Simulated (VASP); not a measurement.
# Co (P6_3/mmc) in VASP: single point with PBEsol

Aim: the single point of Co with PBEsol.

Everything below comes from runs of VASP 6.6.1. Logs are shortened: lines on timing, memory, paths and dates and some standing lists are left out, and cuts for length are marked.

## 1. The cell of the first run

Symmetry: P6_3/mmc, No. 194, hexagonal system. The conventional cell has a = 2.456 Å, b = 2.456 Å, c = 3.970 Å, α = 90.00°, β = 90.00°, γ = 120.00°. Within 3.2 Å of Co (site symmetry -6m2) lie 12 Co at 2.44 to 2.46 Å.

## 2. Single point, PBEsol, collinear spin, ferromagnetic start

The input, INCAR:

```
SYSTEM = Co
PREC = Accurate
ENCUT = 520
EDIFF = 1E-7
ISMEAR = 0
SIGMA = 0.1
LREAL = .FALSE.
LASPH = .TRUE.
NELM = 150
ALGO = Fast
ISIF = 2
LWAVE = .FALSE.
LCHARG = .FALSE.
ISPIN = 2
MAGMOM = 1.8 1.8
LORBIT = 11
LMAXMIX = 4
GGA = PS
NBANDS = 20
```

The input, KPOINTS:

```
Automatic mesh
0
G
  18 18 10
  0 0 0
```

The input, POSCAR:

```
Co
1.0
    2.4564953782      0.0000000000      0.0000000000
   -1.2282476891      2.1273874018      0.0000000000
    0.0000000000      0.0000000000      3.9696115932
Co
2
Direct
    0.3333333333      0.6666666667      0.2500000000
    0.6666666667      0.3333333333      0.7500000000
```

Potentials or basis: VASP PAW PBE potentials, release 64 (Co).

Started as:

```sh
cat potpaw_PBE.64/Co/POTCAR > POTCAR
mpirun -np 1 vasp_std > vasp.out
```

OUTCAR:

```text
SYSTEM = Co
   PREC = Accurate
   ENCUT = 520
   EDIFF = 1E-7
   ISMEAR = 0
   LREAL = .FALSE.
   LASPH = .TRUE.
   NELM = 150
   ISIF = 2
   ISPIN = 2
   LORBIT = 11
   GGA = PS

 ion  position               nearest neighbor table
   1  0.333  0.667  0.250-   2 2.44   2 2.44   2 2.44   2 2.44   2 2.44   2 2.44
   2  0.667  0.333  0.750-   1 2.44   1 2.44   1 2.44   1 2.44   1 2.44   1 2.44

  LATTYP: Found a hexagonal cell.
 ALAT       =     2.4564953782
 C/A-ratio  =     1.6159654231

  Lattice vectors:

 A1 = (   2.4564953782,   0.0000000000,   0.0000000000)
 A2 = (  -1.2282476891,   2.1273874018,   0.0000000000)
 A3 = (   0.0000000000,   0.0000000000,   3.9696115932)

Analysis of symmetry for initial positions (statically):
=====================================================================
 Subroutine PRICEL returns:
 Original cell was already a primitive cell.

 Routine SETGRP: Setting up the symmetry group for a
 hexagonal supercell.

 Subroutine GETGRP returns: Found 24 space group operations
 (whereof 12 operations were pure point group operations)
 out of a pool of 24 trial point group operations.

The static configuration has the point symmetry D_3d.
 The point group associated with its full space group is D_6h.

Analysis of symmetry for dynamics (positions and initial velocities):
=====================================================================
 Subroutine PRICEL returns:
 Original cell was already a primitive cell.

 Routine SETGRP: Setting up the symmetry group for a
 hexagonal supercell.

 Subroutine GETGRP returns: Found 24 space group operations
 (whereof 12 operations were pure point group operations)
 out of a pool of 24 trial point group operations.

The dynamic configuration has the point symmetry D_3d.
 The point group associated with its full space group is D_6h.

Analysis of structural, dynamic, and magnetic symmetry:
=====================================================================
 Subroutine PRICEL returns:
 Original cell was already a primitive cell.

 Routine SETGRP: Setting up the symmetry group for a
 hexagonal supercell.

 Subroutine GETGRP returns: Found 24 space group operations
 (whereof 12 operations were pure point group operations)
 out of a pool of 24 trial point group operations.

The overall configuration has the point symmetry D_3d.
 The point group associated with its full space group is D_6h.

 Subroutine INISYM returns: Found 24 space group operations
 (whereof 12 operations are pure point group operations),
 and found     1 'primitive' translations

----------------------------------------------------------------------------------------

                                     Primitive cell

  volume of cell :      20.7449

  direct lattice vectors                    reciprocal lattice vectors
     2.456495378  0.000000000  0.000000000     0.407084014  0.235030065  0.000000000
    -1.228247689  2.127387402  0.000000000     0.000000000  0.470060131  0.000000000
     0.000000000  0.000000000  3.969611593     0.000000000  0.000000000  0.251913815

  length of vectors
     2.456495378  2.456495378  3.969611593     0.470060131  0.470060131  0.251913815

  position of ions in fractional coordinates (direct lattice)
     0.333333333  0.666666667  0.250000000
     0.666666667  0.333333333  0.750000000

  ion indices of the primitive-cell ions
   primitive index   ion index
                 1           1
                 2           2

----------------------------------------------------------------------------------------

 KPOINTS: Automatic mesh

Automatic generation of k-mesh.
 Grid dimensions read from file:
 generate k-points for:   18   18   10

 Generating k-lattice:

  Cartesian coordinates                     Fractional coordinates (reciprocal lattice)
     0.022615779  0.013057226  0.000000000     0.055555556  0.000000000  0.000000000
     0.000000000  0.026114452  0.000000000     0.000000000  0.055555556  0.000000000
     0.000000000  0.000000000  0.025191381     0.000000000  0.000000000  0.100000000

  Length of vectors
     0.026114452  0.026114452  0.025191381

  Shift w.r.t. Gamma in fractional coordinates (k-lattice)
     0.000000000  0.000000000  0.000000000

 Subroutine IBZKPT returns following result:
 ===========================================

 Found    222 irreducible k-points:

 Following reciprocal coordinates:
            Coordinates               Weight
  0.000000  0.000000  0.000000      1.000000
  0.055556 -0.000000  0.000000      6.000000
  0.111111 -0.000000  0.000000      6.000000
  0.166667  0.000000  0.000000      6.000000
  0.222222 -0.000000  0.000000      6.000000
  0.277778 -0.000000  0.000000      6.000000
[... 16 lines left out ...]
  0.333333  0.111111  0.000000     12.000000
  0.388889  0.111111  0.000000     12.000000
 [... further k-points ...]
   k-points           NKPTS =    222   k-points in BZ     NKDIM =    222   number of bands    NBANDS=     20
   number of dos      NEDOS =    301   number of ions     NIONS =      2
   total plane-waves  NPLWV =   9720
   dimension x,y,z NGX =    18 NGY =   18 NGZ =   30
   dimension x,y,z NGXF=    36 NGYF=   36 NGZF=   60
   ions per type =               2
   NGX,Y,Z   is equivalent  to a cutoff of  12.18, 12.18, 12.56 a.u.
   NGXF,Y,Z  is equivalent  to a cutoff of  24.36, 24.36, 25.13 a.u.
 SYSTEM =  Co
   PREC   = accura    normal or accurate (medium, high low for compatibility)
   ISTART =      0    job   : 0-new  1-cont  2-samecut
   ICHARG =      2    charge: 1-file 2-atom 10-const
   ISPIN  =      2    spin polarized calculation?
   LNONCOLLINEAR =      F non collinear calculations
   LSORBIT =      F    spin-orbit coupling
   LASPH  =      T    aspherical Exc in radial PAW
   ENCUT  =  520.0 eV  38.22 Ry    6.18 a.u.   4.57  4.57  7.38*2*pi/ulx,y,z
   NELM   =    150;   NELMIN=  2; NELMDL= -5     # of ELM steps
   EDIFF  = 0.1E-06   stopping-criterion for ELM
   LREAL  =      F    real-space projection
   EDIFFG = 0.1E-05   stopping-criterion for IOM
   NSW    =      0    number of steps for IOM
   IBRION =     -1    ionic relax: 0-MD 1-quasi-New 2-CG
   NFREE  =      0    steps in history (QN), initial steepest desc. (CG)
   ISIF   =      2    stress and relaxation
   ISYM   =      2    0-nonsym 1-usesym 2-fastsym
   POTIM  = 0.5000    time-step for ionic-motion
   TEBEG  =    0.0;   TEEND  =   0.0 temperature during run
   PSTRESS=    0.0 pullay stress
   NELECT =      18.0000    total number of electrons
   NUPDOWN=      -1.0000    fix difference up-down
   EMIN   =  10.00;   EMAX   =-10.00  energy-range for DOS
   EFERMI =   0.00;   METHOD = LEGACY
   ISMEAR =     0;   SIGMA  =   0.10  broadening in eV -4-tet -1-fermi 0-gaus
   EFERMI_NEDOS =   21; number of points for ismear=-14 and -15
   IALGO  =     68    algorithm
   IMIX   =      4    mixing-type and parameters
     AMIX     =   0.40;   BMIX     =  1.00
     AMIX_MAG =   1.60;   BMIX_MAG =  1.00
  volume/ion in A,a.u.               =      10.37        70.00
  Fermi-wavevector in a.u.,A,eV,Ry     =   1.561453  2.950718 33.172832  2.438134
  Thomas-Fermi vector in A             =   2.664516
   LORBIT       =     11    0 simple, 1 ext, 2 COOP (PROOUT), +10 PAW based schemes
   GGA     = PS    functional components
   LHFCALC =     F    Hartree Fock is set to
   AEXX    =    0.0000 exact exchange contribution
   IVDW    =     0    specifies the selected vdW correction
   LEPSILON=     F    determine dielectric tensor
   LRPA    =     F    only Hartree local field effects (RPA)
 spin polarized calculation
 RMM-DIIS sequential band-by-band and
 Gauss-broadening in eV      SIGMA  =   0.10
  energy-cutoff  :      520.00
  volume of cell :       20.74
 maximum number of plane-waves:       576
   NGX =  9   NGY =  9   NGZ = 15

 number of electron      17.9999973 magnetization       3.1368152

 Free energy of the ion-electron system (eV)
  ---------------------------------------------------
  ext. energy  EPLUGINS =         0.00000000
  ---------------------------------------------------
  free energy    TOTEN  =       -15.47836435 eV

  energy without entropy =      -15.46981547  energy(sigma->0) =      -15.47408991

 E-fermi :  10.7120     XC(G=0): -13.8469

 val. band max:       10.7110787366   @ k =   0.2222   0.1667   0.4000
 cond. band min:      10.7132556301   @ k =   0.2222   0.2222   0.4000
 fundamental gap:      0.0021768936
 Fermi energy:        10.7120062912

 spin component 1

 k-point     1 :       0.0000    0.0000    0.0000
  band No.  band energies     occupation
      1       1.4818      1.00000
      2       5.3622      1.00000
      3       8.0704      1.00000
      4       8.0896      1.00000
      5       8.0896      1.00000
      6       8.4294      1.00000
[... 12 lines left out ...]
     19      37.3297      0.00000
     20      37.3297      0.00000

 k-point     2 :       0.0556   -0.0000    0.0000
  band No.  band energies     occupation
      1       1.5943      1.00000
      2       5.4318      1.00000
      3       7.9242      1.00000
      4       8.1441      1.00000
      5       8.2196      1.00000
      6       8.4022      1.00000
[... 12 lines left out ...]
     19      38.7695      0.00000
     20      39.6316      0.00000

 k-point     3 :       0.1111   -0.0000    0.0000
  band No.  band energies     occupation
      1       1.9262      1.00000
      2       5.6258      1.00000
      3       7.7379      1.00000
      4       8.2907      1.00000
      5       8.3036      1.00000
      6       8.4104      1.00000
[... 12 lines left out ...]
     19      37.5700      0.00000
     20      40.8712      0.00000

 k-point     4 :       0.1667    0.0000    0.0000
  band No.  band energies     occupation
      1       2.4603      1.00000
      2       5.8936      1.00000
      3       7.5381      1.00000
      4       7.8525      1.00000
      5       8.1918      1.00000
      6       8.5382      1.00000
[... 429 lines left out ...]
 k-point    23 :       0.3333    0.1111    0.0000
  band No.  band energies     occupation
      1       5.5758      1.00000
      2       6.1430      1.00000
      3       6.2894      1.00000
      4       7.4266      1.00000
      5       7.8716      1.00000
      6       8.2719      1.00000
[... 12 lines left out ...]
     19      34.3429      0.00000
     20      36.5618      0.00000

 k-point    24 :       0.3889    0.1111    0.0000
  band No.  band energies     occupation
      1       5.8566      1.00000
      2       6.0331      1.00000
      3       6.1576      1.00000
      4       7.6879      1.00000
      5       7.8534      1.00000
      6       8.1633      1.00000
[... 12 lines left out ...]
     19      33.9542      0.00000
     20      36.3711      0.00000

 [... further k-points ...]

 spin component 2

 k-point     1 :       0.0000    0.0000    0.0000
  band No.  band energies     occupation
      1       1.5455      1.00000
      2       6.2950      1.00000
      3       9.6476      1.00000
      4       9.6673      1.00000
      5       9.6673      1.00000
      6      10.0604      1.00000
[... 12 lines left out ...]
     19      37.6752      0.00000
     20      37.6753      0.00000

 k-point     2 :       0.0556   -0.0000    0.0000
  band No.  band energies     occupation
      1       1.6583      1.00000
      2       6.3729      1.00000
      3       9.4756      1.00000
      4       9.7268      1.00000
      5       9.8153      1.00000
      6      10.0256      1.00000
[... 12 lines left out ...]
     19      39.1163      0.00000
     20      39.5770      0.00000

 k-point     3 :       0.1111   -0.0000    0.0000
  band No.  band energies     occupation
      1       1.9921      1.00000
      2       6.5927      1.00000
      3       9.2507      1.00000
      4       9.5250      1.00000
      5       9.8888      1.00000
      6       9.9011      1.00000
[... 12 lines left out ...]
     19      37.5921      0.00000
     20      41.1629      0.00000

 k-point     4 :       0.1667    0.0000    0.0000
  band No.  band energies     occupation
      1       2.5324      1.00000
      2       6.9069      1.00000
      3       8.9236      1.00000
      4       8.9958      1.00000
      5       9.7575      1.00000
      6      10.1775      1.00000
[... 429 lines left out ...]
 k-point    23 :       0.3333    0.1111    0.0000
  band No.  band energies     occupation
      1       6.0704      1.00000
      2       7.3567      1.00000
      3       7.4650      1.00000
      4       8.4104      1.00000
      5       9.4003      1.00000
      6       9.7616      1.00000
[... 12 lines left out ...]
     19      34.6967      0.00000
     20      36.9635      0.00000

 k-point    24 :       0.3889    0.1111    0.0000
  band No.  band energies     occupation
      1       6.6332      1.00000
      2       7.2040      1.00000
      3       7.3479      1.00000
      4       8.5043      1.00000
      5       9.3899      1.00000
      6       9.6197      1.00000
[... 12 lines left out ...]
     19      34.3007      0.00000
     20      36.7801      0.00000

 [... further k-points ...]
[... 5 lines left out ...]
  --------------------------------------------------------------------------------------
  -------------------------------------------------------------------------------------
  Total       -0.1082461     -0.1082461     -0.1262904     -0.0000000      0.0000000     -0.0000000
  in kB       -8.3601142     -8.3601142     -9.7537245     -0.0000000      0.0000000     -0.0000000
  external PRESSURE =      -8.8246510 kB  Pullay stress =       0.0000000 kB

 VOLUME and BASIS-vectors are now :
 -----------------------------------------------------------------------------
  energy-cutoff  :      520.00
  volume of cell :       20.74
      direct lattice vectors                 reciprocal lattice vectors
     2.456495378  0.000000000  0.000000000     0.407084014  0.235030065  0.000000000
    -1.228247689  2.127387402  0.000000000     0.000000000  0.470060131  0.000000000
     0.000000000  0.000000000  3.969611593     0.000000000  0.000000000  0.251913815

 POSITION                                       TOTAL-FORCE (eV/Angst)
 -----------------------------------------------------------------------------------
     -0.00000      1.41826      0.99240        -0.000000      0.000000      0.000000
      1.22825      0.70913      2.97721         0.000000      0.000000      0.000000
 -----------------------------------------------------------------------------------
    total drift:                               -0.000000      0.000000     -0.000000

  FREE ENERGIE OF THE ION-ELECTRON SYSTEM (eV)
  ---------------------------------------------------
  free  energy   TOTEN  =       -15.4783643511 eV

  energy  without entropy=      -15.4698154750  energy(sigma->0) =      -15.47408991

 total charge

# of ion       s       p       d       tot
------------------------------------------
    1        0.508   0.565   7.290   8.363
    2        0.508   0.565   7.290   8.363
--------------------------------------------------
tot          1.016   1.130  14.580  16.726

 magnetization (x)

# of ion       s       p       d       tot
------------------------------------------
    1       -0.015  -0.053   1.644   1.576
    2       -0.015  -0.053   1.644   1.576
--------------------------------------------------
tot         -0.031  -0.105   3.288   3.152
```

Run time: 2.1 min. Hardware: 1 thread of Intel Xeon Platinum 8488C (Sapphire Rapids), shared host; peak memory 0.23 GiB.

Results:

```
Free energy                                           : -15.4784 eV
Pressure                                              : -0.9 GPa
Net moment                                            : 3.14 μB per cell
Site moments                                          : Co +1.58 μB
Valence electrons inside the program's atomic spheres : Co 8.36
```

Stress tensor (GPa, compression positive):
```
-0.84  0.00  0.00
 0.00 -0.84  0.00
 0.00  0.00 -0.98
```

Caveat: the PAW data sets were made with another functional, which shifts forces and pressure a little.
